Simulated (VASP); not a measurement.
# SnSe4 (P-6m2) in VASP: further runs

The runs below take SnSe4 through single point, with PBE.

All numbers are computed with VASP 6.6.1; they aren't measurements. Logs are shortened: lines on timing, memory, paths and dates and some standing lists are left out, and cuts for length are marked.

## (1) The cell of the first run

Symmetry: P-6m2, No. 187, hexagonal system. Conventional cell: a = 4.230 Å, b = 4.230 Å, c = 8.842 Å, α = 90.00°, β = 90.00°, γ = 120.00°. Within 2.9 Å of Sn (site symmetry -6m2) lie 5 Se at 2.20 to 2.44 Å. Se (site symmetry -6m2) has 2 Se at 2.22 Å within 2.9 Å. Se (site symmetry 3m) has 1 Sn at 2.20 Å and 1 Se at 2.22 Å within 2.9 Å. Within 3.3 Å of Se (site symmetry -6m2) lie 3 Sn at 2.44 Å and 6 Se at 3.29 Å.

The cell was generated, and may not be a known phase.

## (2) Single point, PBE

INCAR

```
SYSTEM = SnSe4
ALGO = Normal ; EDIFF = 1E-6
ENCUT = 520 ; GGA = PE
ISIF = 2 ; ISMEAR = 0
LASPH = .True. ; LCHARG = .False.
LREAL = .False. ; LWAVE = .False.
NBANDS = 27 ; NELM = 100
PREC = Accurate ; SIGMA = 0.1
```

KPOINTS

```
k-points
0
Gamma
  6 6 2
  0 0 0
```

POSCAR

```
SnSe4
1.0
    4.2300725300      0.0000000000      0.0000000000
   -2.1150362600      3.6633502700      0.0000000000
    0.0000000000      0.0000000000      8.8424360600
Sn Se
1 4
Direct
    0.0000000000      0.0000000000      0.0000000000
    0.0000000000      0.0000000000      0.5000000000
    0.0000000000      0.0000000000      0.2485884700
    0.0000000000      0.0000000000      0.7514115300
    0.3333333300      0.6666666700      0.0000000000
```

Potentials or basis: VASP PAW PBE potentials, release 64 (Sn_d, Se).

The run is started by

```
> cat potpaw_PBE.64/Sn_d/POTCAR potpaw_PBE.64/Se/POTCAR > POTCAR
> mpirun -np 1 vasp_std > vasp.out
```

OUTCAR:

```text
SYSTEM = SnSe4
   EDIFF = 1E-6
   ENCUT = 520
   GGA = PE
   ISIF = 2
   ISMEAR = 0
   LASPH = .True.
   LREAL = .False.
   NELM = 100
   PREC = Accurate

 ion  position               nearest neighbor table
   1  0.000  0.000  0.000-   3 2.20   4 2.20   5 2.44   5 2.44   5 2.44
   2  0.000  0.000  0.500-   3 2.22   4 2.22
   3  0.000  0.000  0.249-   1 2.20   2 2.22
   4  0.000  0.000  0.751-   1 2.20   2 2.22
   5  0.333  0.667  0.000-   1 2.44   1 2.44   1 2.44

  LATTYP: Found a hexagonal cell.
 ALAT       =     4.2300725300
 C/A-ratio  =     2.0903745733

  Lattice vectors:

 A1 = (   4.2300725300,   0.0000000000,   0.0000000000)
 A2 = (  -2.1150362600,   3.6633502700,   0.0000000000)
 A3 = (   0.0000000000,   0.0000000000,   8.8424360600)

Analysis of symmetry for initial positions (statically):
=====================================================================
 Subroutine PRICEL returns:
 Original cell was already a primitive cell.

 Routine SETGRP: Setting up the symmetry group for a
 hexagonal supercell.

 Subroutine GETGRP returns: Found 12 space group operations
 (whereof 12 operations were pure point group operations)
 out of a pool of 24 trial point group operations.

The static configuration has the point symmetry D_3h.

Analysis of symmetry for dynamics (positions and initial velocities):
=====================================================================
 Subroutine PRICEL returns:
 Original cell was already a primitive cell.

 Routine SETGRP: Setting up the symmetry group for a
 hexagonal supercell.

 Subroutine GETGRP returns: Found 12 space group operations
 (whereof 12 operations were pure point group operations)
 out of a pool of 24 trial point group operations.

The dynamic configuration has the point symmetry D_3h.

 Subroutine INISYM returns: Found 12 space group operations
 (whereof 12 operations are pure point group operations),
 and found     1 'primitive' translations

----------------------------------------------------------------------------------------

                                     Primitive cell

  volume of cell :     137.0245

  direct lattice vectors                    reciprocal lattice vectors
     4.230072530  0.000000000  0.000000000     0.236402566  0.136487085  0.000000000
    -2.115036260  3.663350270  0.000000000     0.000000000  0.272974170  0.000000000
     0.000000000  0.000000000  8.842436060     0.000000000  0.000000000  0.113091007

  length of vectors
     4.230072530  4.230072527  8.842436060     0.272974170  0.272974170  0.113091007

  position of ions in fractional coordinates (direct lattice)
     0.000000000  0.000000000  0.000000000
     0.000000000  0.000000000  0.500000000
     0.000000000  0.000000000  0.248588470
     0.000000000  0.000000000  0.751411530
     0.333333330  0.666666670  0.000000000

  ion indices of the primitive-cell ions
   primitive index   ion index
                 1           1
                 2           2
                 3           3
                 4           4
                 5           5

----------------------------------------------------------------------------------------

 KPOINTS: k-points

Automatic generation of k-mesh.
 Grid dimensions read from file:
 generate k-points for:    6    6    2

 Generating k-lattice:

  Cartesian coordinates                     Fractional coordinates (reciprocal lattice)
     0.039400428  0.022747847  0.000000000     0.166666667  0.000000000  0.000000000
     0.000000000  0.045495695  0.000000000     0.000000000  0.166666667  0.000000000
     0.000000000  0.000000000  0.056545504     0.000000000  0.000000000  0.500000000

  Length of vectors
     0.045495695  0.045495695  0.056545504

  Shift w.r.t. Gamma in fractional coordinates (k-lattice)
     0.000000000  0.000000000  0.000000000

 Subroutine IBZKPT returns following result:
 ===========================================

 Found     14 irreducible k-points:

 Following reciprocal coordinates:
            Coordinates               Weight
  0.000000  0.000000  0.000000      1.000000
  0.166667 -0.000000  0.000000      6.000000
  0.333333  0.000000  0.000000      6.000000
  0.500000  0.000000  0.000000      3.000000
  0.166667  0.166667  0.000000      6.000000
  0.333333  0.166667  0.000000     12.000000
  0.333333  0.333333  0.000000      2.000000
  0.000000  0.000000  0.500000      1.000000
  0.166667 -0.000000  0.500000      6.000000
  0.333333  0.000000  0.500000      6.000000
  0.500000  0.000000  0.500000      3.000000
  0.166667  0.166667  0.500000      6.000000
  0.333333  0.166667  0.500000     12.000000
  0.333333  0.333333  0.500000      2.000000
   k-points           NKPTS =     14   k-points in BZ     NKDIM =     14   number of bands    NBANDS=     27
   number of dos      NEDOS =    301   number of ions     NIONS =      5
   total plane-waves  NPLWV =  71680
   dimension x,y,z NGX =    32 NGY =   32 NGZ =   70
   dimension x,y,z NGXF=    64 NGYF=   64 NGZF=  140
   ions per type =               1   4
   NGX,Y,Z   is equivalent  to a cutoff of  12.58, 12.58, 13.16 a.u.
   NGXF,Y,Z  is equivalent  to a cutoff of  25.15, 25.15, 26.32 a.u.
 SYSTEM =  SnSe4
   PREC   = accura    normal or accurate (medium, high low for compatibility)
   ISTART =      0    job   : 0-new  1-cont  2-samecut
   ICHARG =      2    charge: 1-file 2-atom 10-const
   ISPIN  =      1    spin polarized calculation?
   LNONCOLLINEAR =      F non collinear calculations
   LSORBIT =      F    spin-orbit coupling
   LASPH  =      T    aspherical Exc in radial PAW
   ENCUT  =  520.0 eV  38.22 Ry    6.18 a.u.   7.87  7.87 16.44*2*pi/ulx,y,z
   NELM   =    100;   NELMIN=  2; NELMDL= -5     # of ELM steps
   EDIFF  = 0.1E-05   stopping-criterion for ELM
   LREAL  =      F    real-space projection
   EDIFFG = 0.1E-04   stopping-criterion for IOM
   NSW    =      0    number of steps for IOM
   IBRION =     -1    ionic relax: 0-MD 1-quasi-New 2-CG
   NFREE  =      0    steps in history (QN), initial steepest desc. (CG)
   ISIF   =      2    stress and relaxation
   ISYM   =      2    0-nonsym 1-usesym 2-fastsym
   POTIM  = 0.5000    time-step for ionic-motion
   TEBEG  =    0.0;   TEEND  =   0.0 temperature during run
   PSTRESS=    0.0 pullay stress
   NELECT =      38.0000    total number of electrons
   NUPDOWN=      -1.0000    fix difference up-down
   EMIN   =  10.00;   EMAX   =-10.00  energy-range for DOS
   EFERMI =   0.00;   METHOD = LEGACY
   ISMEAR =     0;   SIGMA  =   0.10  broadening in eV -4-tet -1-fermi 0-gaus
   EFERMI_NEDOS =   21; number of points for ismear=-14 and -15
   IALGO  =     38    algorithm
   IMIX   =      4    mixing-type and parameters
     AMIX     =   0.40;   BMIX     =  1.00
     AMIX_MAG =   1.60;   BMIX_MAG =  1.00
  volume/ion in A,a.u.               =      27.40       184.94
  Fermi-wavevector in a.u.,A,eV,Ry     =   1.067587  2.017447 15.507133  1.139742
  Thomas-Fermi vector in A             =   2.203208
   LORBIT       =      0    0 simple, 1 ext, 2 COOP (PROOUT), +10 PAW based schemes
   GGA     = PE    functional components
   LHFCALC =     F    Hartree Fock is set to
   AEXX    =    0.0000 exact exchange contribution
   IVDW    =     0    specifies the selected vdW correction
   LEPSILON=     F    determine dielectric tensor
   LRPA    =     F    only Hartree local field effects (RPA)
 non-spin polarized calculation
 Gauss-broadening in eV      SIGMA  =   0.10
  energy-cutoff  :      520.00
  volume of cell :      137.02
 maximum number of plane-waves:      3720
 NGX is ok and might be reduce to    32

 number of electron      38.0000004 magnetization

 Free energy of the ion-electron system (eV)
  ---------------------------------------------------
  ext. energy  EPLUGINS =         0.00000000
  ---------------------------------------------------
  free energy    TOTEN  =       -11.74071172 eV

  energy without entropy =      -11.72689136  energy(sigma->0) =      -11.73380154

 E-fermi :   3.5885     XC(G=0):  -8.7537

 val. band max:        3.5306065793   @ k =   0.3333   0.0000   0.5000
 cond. band min:       3.5977972655   @ k =   0.5000   0.0000   0.5000
 fundamental gap:      0.0671906861
 Fermi energy:         3.5884933709

 k-point     1 :       0.0000    0.0000    0.0000
  band No.  band energies     occupation
      1     -19.3824      2.00000
      2     -18.8945      2.00000
      3     -18.8945      2.00000
      4     -18.8440      2.00000
      5     -18.8440      2.00000
      6     -12.6851      2.00000
[... 19 lines left out ...]
     26       9.8128      0.00000
     27      10.0040      0.00000

 k-point     2 :       0.1667   -0.0000    0.0000
  band No.  band energies     occupation
      1     -19.3763      2.00000
      2     -18.9021      2.00000
      3     -18.8854      2.00000
      4     -18.8467      2.00000
      5     -18.8445      2.00000
      6     -12.5008      2.00000
[... 19 lines left out ...]
     26       9.4368      0.00000
     27      10.6817      0.00000

 k-point     3 :       0.3333    0.0000    0.0000
  band No.  band energies     occupation
      1     -19.3641      2.00000
      2     -18.9175      2.00000
      3     -18.8673      2.00000
      4     -18.8522      2.00000
      5     -18.8455      2.00000
      6     -12.0860      2.00000
[... 19 lines left out ...]
     26       9.0781      0.00000
     27      10.9400      0.00000

 k-point     4 :       0.5000    0.0000    0.0000
  band No.  band energies     occupation
      1     -19.3579      2.00000
      2     -18.9253      2.00000
      3     -18.8582      2.00000
      4     -18.8549      2.00000
      5     -18.8460      2.00000
      6     -11.8625      2.00000
[... 19 lines left out ...]
     26      10.4486      0.00000
     27      10.8276      0.00000
[... 216 lines left out ...]
      4     -18.8504      2.00000
      5     -18.8457      2.00000
      6     -11.8425      2.00000
[... 19 lines left out ...]
     26      10.2954      0.00000
     27      11.3742      0.00000

 k-point    13 :       0.3333    0.1667    0.5000
  band No.  band energies     occupation
      1     -19.3574      2.00000
      2     -18.9233      2.00000
      3     -18.8606      2.00000
      4     -18.8537      2.00000
      5     -18.8472      2.00000
      6     -11.7545      2.00000
[... 19 lines left out ...]
     26      10.7146      0.00000
     27      11.4743      0.00000

 k-point    14 :       0.3333    0.3333    0.5000
  band No.  band energies     occupation
      1     -19.3538      2.00000
      2     -18.9252      2.00000
      3     -18.8585      2.00000
      4     -18.8534      2.00000
      5     -18.8491      2.00000
      6     -11.7316      2.00000
[... 19 lines left out ...]
     26      11.1382      0.00000
     27      11.1684      0.00000

------------------------ aborting loop because EDIFF is reached ----------------------------------------

  FORCE on cell =-STRESS in cart. coord.  units (eV):
  Direction    XX          YY          ZZ          XY          YZ          ZX
  --------------------------------------------------------------------------------------
  -------------------------------------------------------------------------------------
  Total       12.6011440     12.6011440     48.7472360      0.0000000      0.0000000      0.0000000
  in kB      147.3405782    147.3405781    569.9836403      0.0000002      0.0000000      0.0000000
  external PRESSURE =     288.2215988 kB  Pullay stress =       0.0000000 kB

 VOLUME and BASIS-vectors are now :
 -----------------------------------------------------------------------------
  energy-cutoff  :      520.00
  volume of cell :      137.02
      direct lattice vectors                 reciprocal lattice vectors
     4.230072530  0.000000000  0.000000000     0.236402566  0.136487085  0.000000000
    -2.115036260  3.663350270  0.000000000     0.000000000  0.272974170  0.000000000
     0.000000000  0.000000000  8.842436060     0.000000000  0.000000000  0.113091007

 POSITION                                       TOTAL-FORCE (eV/Angst)
 -----------------------------------------------------------------------------------
      0.00000      0.00000      0.00000        -0.000000      0.000000      0.000000
      0.00000      0.00000      4.42122        -0.000000      0.000000      0.000000
      0.00000      0.00000      2.19813         0.000000      0.000000      5.060991
      0.00000      0.00000      6.64431         0.000000      0.000000     -5.060991
     -0.00000      2.44223      0.00000        -0.000000      0.000000      0.000000
 -----------------------------------------------------------------------------------
    total drift:                                0.000006     -0.000004     -0.000000

  FREE ENERGIE OF THE ION-ELECTRON SYSTEM (eV)
  ---------------------------------------------------
  free  energy   TOTEN  =       -11.7407117189 eV

  energy  without entropy=      -11.7268913552  energy(sigma->0) =      -11.73380154
```

Run time: 26 s. Hardware: 1 thread of Intel Xeon 6975P-C (Granite Rapids), shared host; peak memory 0.26 GiB.

Results:

```yaml
Free_energy: -11.7407 eV
Pressure: 28.8 GPa
Largest_force: 5.061 eV/Å
Band_gap_on_the_k_mesh: zero (bands 19 and 20 overlap by 0.01 eV)
```

Forces in eV/Å, atoms in the order of the input:
```
Sn   0.000  0.000  0.000
Se   0.000  0.000  0.000
Se   0.000  0.000  5.061
Se   0.000  0.000 -5.061
Se   0.000  0.000  0.000
```

Stress tensor (GPa, compression positive):
```
14.73  0.00  0.00
 0.00 14.73  0.00
 0.00  0.00 57.00
```

Levels at points of the mesh, in eV from the Fermi level:
| k point | band 17 | band 18 | band 19 | band 20 | band 21 | band 22 |
| --- | --- | --- | --- | --- | --- | --- |
| (0.00, 0.00, 0.00) | -1.47 | -1.47 | 0.02 | 0.02 | 2.52 | 2.93 |
| (0.50, 0.00, 0.00) | -1.87 | -0.86 | -0.34 | 0.51 | 2.48 | 3.00 |
| (0.00, 0.00, 0.50) | -1.33 | -1.24 | -1.01 | 0.39 | 0.39 | 2.46 |
| (0.50, 0.00, 0.50) | -2.45 | -1.16 | -0.16 | 0.01 | 0.30 | 4.92 |

Caveat: the stress differs along the axes, from 15 to 57 GPa; semilocal functionals underestimate gaps, and a narrow one can read as zero; spin-orbit coupling is left out, which moves the levels of the heavy elements; forces of over 1 eV/Å act on the atoms, so gaps and moduli don't describe the material at rest.

## (3) Single point, PBE

This run uses another cell than the first one, of 40.46 Å³/atom.

INCAR

```
SYSTEM = SnSe4
PREC = Accurate
ENCUT = 520
EDIFF = 1E-7
ISMEAR = 0
SIGMA = 0.1
LREAL = .False.
LASPH = .True.
NELM = 60
ALGO = Normal
ISIF = 2
LWAVE = .False.
LCHARG = .False.
GGA = PE
NBANDS = 27
```

KPOINTS

```
regular mesh
0
Gamma
  6 6 2
  0 0 0
```

POSCAR

```
SnSe4
1.0
    4.7930076648     -0.0000000033      0.0000000000
   -2.3965038296      4.1508663999      0.0000000000
    0.0000000000      0.0000000000     10.1681792500
Sn Se
1 4
Direct
    0.0000000000      0.0000000000      0.0000000000
    0.0000000000      0.0000000000      0.5000000000
    0.0000000000      0.0000000000      0.2692131357
    0.0000000000      0.0000000000      0.7307868643
    0.3333333333      0.6666666667      0.0000000000
```

Potentials or basis: VASP PAW PBE potentials, release 64 (Sn_d, Se).

The run is started by

```
> cat potpaw_PBE.64/Sn_d/POTCAR potpaw_PBE.64/Se/POTCAR > POTCAR
> mpirun -np 1 vasp_std > vasp.out
```

Run time: 44 s. Hardware: 1 thread of Intel Xeon 6975P-C (Granite Rapids), shared host; peak memory 0.33 GiB.

Results (log left out):

```
Free energy            : -16.3679 eV
Pressure               : 0.1 GPa
Largest force          : 0.031 eV/Å
Band gap on the k mesh : zero (bands 19 and 20 overlap by 0.28 eV)
```

Forces on the atoms (eV/Å):
```
Sn   0.000  0.000  0.000
Se   0.000  0.000  0.000
Se   0.000  0.000 -0.031
Se   0.000  0.000  0.031
Se   0.000  0.000  0.000
```

Stress tensor (GPa, compression positive):
```
0.01 0.00 0.00
0.00 0.01 0.00
0.00 0.00 0.25
```

Levels at points of the mesh, in eV from the Fermi level:
| k point | band 16 | band 17 | band 18 | band 19 | band 20 | band 21 | band 22 | band 23 |
| --- | --- | --- | --- | --- | --- | --- | --- | --- |
| (0.00, 0.00, 0.00) | -1.50 | -1.10 | -1.10 | 0.25 | 0.25 | 0.48 | 2.16 | 2.60 |
| (0.50, 0.00, 0.00) | -1.59 | -1.28 | -0.73 | -0.22 | 0.30 | 0.85 | 1.52 | 4.07 |
| (0.00, 0.00, 0.50) | -2.46 | -1.00 | -1.00 | -0.48 | 0.29 | 0.29 | 2.44 | 2.44 |
| (0.50, 0.00, 0.50) | -2.03 | -1.46 | -1.04 | -0.58 | 0.14 | 0.21 | 3.63 | 5.03 |

Caveat: semilocal functionals underestimate gaps, and a narrow one can read as zero; spin-orbit coupling is left out, which moves the levels of the heavy elements.

The gap in the log of VASP goes by the Fermi energy; the results here count the filled bands.